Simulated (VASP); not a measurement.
# CdS (F-43m) in VASP: notebook

CdS is run at these levels: r2SCAN; tasks: single point.

All numbers are computed with VASP 6.6.1; they aren't measurements. Logs are shortened: lines on timing, memory, paths and dates and some standing lists are left out, and cuts for length are marked.

### 1 The cell of the first run

Symmetry: F-43m, No. 216, cubic system. Conventional cell: a = 5.585 Å, b = 5.585 Å, c = 5.585 Å, α = 90.00°, β = 90.00°, γ = 90.00°. Within 3.2 Å of Cd (site symmetry -43m) lie 4 S at 2.42 Å. S (site symmetry -43m) has 4 Cd at 2.42 Å within 3.2 Å.

### 2 Single point, r2SCAN

POSCAR reads:

```
CdS
1.0
    0.0000000000      2.7925000000      2.7925000000
    2.7925000000      0.0000000000      2.7925000000
    2.7925000000      2.7925000000      0.0000000000
Cd S
1 1
Direct
    0.0000000000      0.0000000000      0.0000000000
    0.2500000000      0.2500000000      0.2500000000
```

INCAR.step1 reads:

```
  PREC = Accurate
  ENCUT = 550
  ISMEAR = 0
  SIGMA = 0.02
  LREAL = F
  LASPH = T
  NELM = 120
  NBANDS = 16
  GGA = PE
  ALGO = Normal
  EDIFF = 1E-5
  LWAVE = T
  LCHARG = F
  GGA_COMPAT = F
```

INCAR.step2 reads:

```
  PREC = Accurate
  ENCUT = 550
  EDIFF = 1E-6
  ISMEAR = 0
  SIGMA = 0.02
  LREAL = F
  LASPH = T
  NELM = 120
  ALGO = Normal
  ISIF = 2
  LWAVE = F
  LCHARG = T
  METAGGA = R2SCAN
  LMIXTAU = T
  LELF = T
  LVHAR = T
  NBANDS = 16
  ISTART = 1
  GGA_COMPAT = F
```

KPOINTS reads:

```
regular mesh
0
Gamma
  8 8 8
```

Potentials or basis: VASP PAW PBE potentials, release 64 (Cd, S).

Run with:

```console
$ cat potpaw_PBE.64/Cd/POTCAR potpaw_PBE.64/S/POTCAR > POTCAR
$ cp INCAR.step1 INCAR
$ mpirun -np 1 vasp_std > vasp.out
$ cp INCAR.step2 INCAR
$ mpirun -np 1 vasp_std > vasp.out
```

OUTCAR:

```text
PREC = Accurate
   ENCUT = 550
   EDIFF = 1E-6
   ISMEAR = 0
   LREAL = F
   LASPH = T
   NELM = 120
   ISIF = 2
   METAGGA = R2SCAN
   ISTART = 1

 ion  position               nearest neighbor table
   1  0.000  0.000  0.000-   2 2.42   2 2.42   2 2.42   2 2.42
   2  0.250  0.250  0.250-   1 2.42   1 2.42   1 2.42   1 2.42

  LATTYP: Found a face centered cubic cell.
 ALAT       =     5.5850000000

  Lattice vectors:

 A1 = (   0.0000000000,   2.7925000000,   2.7925000000)
 A2 = (   2.7925000000,   0.0000000000,   2.7925000000)
 A3 = (   2.7925000000,   2.7925000000,   0.0000000000)

Analysis of symmetry for initial positions (statically):
=====================================================================
 Subroutine PRICEL returns:
 Original cell was already a primitive cell.

 Routine SETGRP: Setting up the symmetry group for a
 face centered cubic supercell.

 Subroutine GETGRP returns: Found 24 space group operations
 (whereof 24 operations were pure point group operations)
 out of a pool of 48 trial point group operations.

The static configuration has the point symmetry T_d .

Analysis of symmetry for dynamics (positions and initial velocities):
=====================================================================
 Subroutine PRICEL returns:
 Original cell was already a primitive cell.

 Routine SETGRP: Setting up the symmetry group for a
 face centered cubic supercell.

 Subroutine GETGRP returns: Found 24 space group operations
 (whereof 24 operations were pure point group operations)
 out of a pool of 48 trial point group operations.

The dynamic configuration has the point symmetry T_d .

 Subroutine INISYM returns: Found 24 space group operations
 (whereof 24 operations are pure point group operations),
 and found     1 'primitive' translations

----------------------------------------------------------------------------------------

                                     Primitive cell

  volume of cell :      43.5521

  direct lattice vectors                    reciprocal lattice vectors
     0.000000000  2.792500000  2.792500000    -0.179051030  0.179051030  0.179051030
     2.792500000  0.000000000  2.792500000     0.179051030 -0.179051030  0.179051030
     2.792500000  2.792500000  0.000000000     0.179051030  0.179051030 -0.179051030

  length of vectors
     3.949191373  3.949191373  3.949191373     0.310125480  0.310125480  0.310125480
[... 73 lines left out ...]
   ISTART =      1    job   : 0-new  1-cont  2-samecut
   ICHARG =      0    charge: 1-file 2-atom 10-const
   ISPIN  =      1    spin polarized calculation?
   LNONCOLLINEAR =      F non collinear calculations
   LSORBIT =      F    spin-orbit coupling
   LASPH  =      T    aspherical Exc in radial PAW
   ENCUT  =  550.0 eV  40.42 Ry    6.36 a.u.   7.55  7.55  7.55*2*pi/ulx,y,z
   NELM   =    120;   NELMIN=  2; NELMDL=  0     # of ELM steps
   EDIFF  = 0.1E-05   stopping-criterion for ELM
   LREAL  =      F    real-space projection
   EDIFFG = 0.1E-04   stopping-criterion for IOM
   NSW    =      0    number of steps for IOM
   IBRION =     -1    ionic relax: 0-MD 1-quasi-New 2-CG
   NFREE  =      0    steps in history (QN), initial steepest desc. (CG)
   ISIF   =      2    stress and relaxation
   ISYM   =      2    0-nonsym 1-usesym 2-fastsym
   POTIM  = 0.5000    time-step for ionic-motion
   TEBEG  =    0.0;   TEEND  =   0.0 temperature during run
   PSTRESS=    0.0 pullay stress
   NELECT =      18.0000    total number of electrons
   NUPDOWN=      -1.0000    fix difference up-down
   EMIN   =  10.00;   EMAX   =-10.00  energy-range for DOS
   EFERMI =   0.00;   METHOD = LEGACY
   ISMEAR =     0;   SIGMA  =   0.02  broadening in eV -4-tet -1-fermi 0-gaus
   EFERMI_NEDOS =   21; number of points for ismear=-14 and -15
   IALGO  =     38    algorithm
   IMIX   =      4    mixing-type and parameters
     AMIX     =   0.40;   BMIX     =  1.00
     AMIX_MAG =   1.60;   BMIX_MAG =  1.00
  volume/ion in A,a.u.               =      21.78       146.95
  Fermi-wavevector in a.u.,A,eV,Ry     =   1.219446  2.304418 20.232516  1.487048
  Thomas-Fermi vector in A             =   2.354698
   LORBIT       =      0    0 simple, 1 ext, 2 COOP (PROOUT), +10 PAW based schemes
   METAGGA = R2SCAN    functional components
   LHFCALC =     F    Hartree Fock is set to
   AEXX    =    0.0000 exact exchange contribution
   IVDW    =     0    specifies the selected vdW correction
   LEPSILON=     F    determine dielectric tensor
   LRPA    =     F    only Hartree local field effects (RPA)
 non-spin polarized calculation
 Gauss-broadening in eV      SIGMA  =   0.02
  energy-cutoff  :      550.00
  volume of cell :       43.55
 maximum number of plane-waves:      1298
   NGX = 15   NGY = 15   NGZ = 15

 number of electron      17.9999997 magnetization

 Free energy of the ion-electron system (eV)
  ---------------------------------------------------
  ext. energy  EPLUGINS =         0.00000000
  ---------------------------------------------------
  free energy    TOTEN  =       -29.40926975 eV

  energy without entropy =      -29.40926975  energy(sigma->0) =      -29.40926975

 E-fermi :   2.3845     XC(G=0): -10.4017

 val. band max:        2.2924561258   @ k =   0.0000   0.0000   0.0000
 cond. band min:       4.1721262387   @ k =   0.0000   0.0000   0.0000
 fundamental gap:      1.8796701129
 Fermi energy:         2.3844729876

 k-point     1 :       0.0000    0.0000    0.0000
  band No.  band energies     occupation
      1     -11.5209      2.00000
      2      -6.2829      2.00000
      3      -6.2829      2.00000
      4      -6.2829      2.00000
      5      -5.5507      2.00000
      6      -5.5507      2.00000
[... 433 lines left out ...]
      3      -5.9861      2.00000
      4      -5.5985      2.00000
      5      -5.5133      2.00000
      6      -4.8717      2.00000
[... 8 lines left out ...]
     15      15.4988      0.00000
     16      16.6046      0.00000

 [... further k-points ...]
[... 5 lines left out ...]
  --------------------------------------------------------------------------------------
  -------------------------------------------------------------------------------------
  Total        3.7116088      3.7116088      3.7116088      0.0000000      0.0000000      0.0000000
  in kB      136.5410513    136.5410513    136.5410513      0.0000000      0.0000000      0.0000000
  external PRESSURE =     136.5410513 kB  Pullay stress =       0.0000000 kB

 VOLUME and BASIS-vectors are now :
 -----------------------------------------------------------------------------
  energy-cutoff  :      550.00
  volume of cell :       43.55
      direct lattice vectors                 reciprocal lattice vectors
     0.000000000  2.792500000  2.792500000    -0.179051030  0.179051030  0.179051030
     2.792500000  0.000000000  2.792500000     0.179051030 -0.179051030  0.179051030
     2.792500000  2.792500000  0.000000000     0.179051030  0.179051030 -0.179051030

 POSITION                                       TOTAL-FORCE (eV/Angst)
 -----------------------------------------------------------------------------------
      0.00000      0.00000      0.00000         0.000000      0.000000      0.000000
      1.39625      1.39625      1.39625        -0.000000     -0.000000     -0.000000
 -----------------------------------------------------------------------------------
    total drift:                                0.000000      0.000000      0.000000

  FREE ENERGIE OF THE ION-ELECTRON SYSTEM (eV)
  ---------------------------------------------------
  free  energy   TOTEN  =       -29.4092697483 eV

  energy  without entropy=      -29.4092697483  energy(sigma->0) =      -29.40926975
```

OUTCAR.step1:

```text
PREC = Accurate
   ENCUT = 550
   ISMEAR = 0
   LREAL = F
   LASPH = T
[... 676 lines left out ...]
 -----------------------------------------------------------------------------------
      0.00000      0.00000      0.00000         0.000000      0.000000      0.000000
      1.39625      1.39625      1.39625        -0.000000     -0.000000     -0.000000
 -----------------------------------------------------------------------------------
    total drift:                                0.000000      0.000000      0.000000

  FREE ENERGIE OF THE ION-ELECTRON SYSTEM (eV)
  ---------------------------------------------------
  free  energy   TOTEN  =        -5.8013495024 eV

  energy  without entropy=       -5.8013495024  energy(sigma->0) =       -5.80134950
```

Wall time 75 s (1 thread of Intel Xeon 8481C, shared host); peak memory 0.18 GiB.

What came out:

* Free energy: -29.4093 eV
* Pressure: 13.7 GPa
* Band gap on the k mesh: 1.88 eV

Caveat: the cell stands under pressure; the PAW data sets were made with another functional, which shifts forces and pressure a little.

[end of part 1 of 2]
